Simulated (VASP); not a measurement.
Write the native input for VASP 6.6.1 that does the following.

```yaml
Task: single point
Functional: RPBE
Potentials_or_basis: VASP PAW PBE potentials, release 64 (Cd)
Cutoff: 520 eV
k_mesh: 21 × 21 × 11
Occupations: fermi-dirac, width 0.1 eV
Spin: no spin polarisation
Dipole_correction: no
Further_INCAR_settings: ALGO = Normal; EDIFF = 1e-06; NBANDS = 19
```

The structure of Cd lies in POSCAR:

```
Cd
1.0
   -2.4688767242      2.1081861972      1.5271969915
    2.1081861972     -2.4688767242      1.5271969915
    3.8007626827      3.8007626827     -2.1878023524
Cd
2
Direct
    0.9625107206      0.0374892794      0.0000000000
    0.7874892794      0.2125107206      0.5000000000
```

These files were run (other wordings do the same):

INCAR

```
SYSTEM = Cd
  PREC = Accurate
  ENCUT = 520
  EDIFF = 1E-6
  ISMEAR = -1
  SIGMA = 0.1
  LREAL = .FALSE.
  LASPH = .TRUE.
  NELM = 80
  ALGO = Normal
  ISIF = 2
  LWAVE = .FALSE.
  LCHARG = .TRUE.
  GGA = RP
  LELF = .TRUE.
  LVHAR = .TRUE.
  NBANDS = 19
```

KPOINTS

```
regular mesh
0
G
  21 21 11
  0 0 0
```

Potentials or basis: VASP PAW PBE potentials, release 64 (Cd).

Run with:

```sh
$ cat potpaw_PBE.64/Cd/POTCAR > POTCAR
$ mpirun -np 1 vasp_std > vasp.out
```

It gave:

```
Pressure               : 0.1 GPa
Band gap on the k mesh : zero (bands 12 and 13 overlap by 3.35 eV)
```

Caveat: the PAW data sets were made with another functional, which shifts forces and pressure a little.

Run time: 21 min on 1 thread of AMD EPYC (Zen 3), on a shared host, peak memory 0.94 GiB.
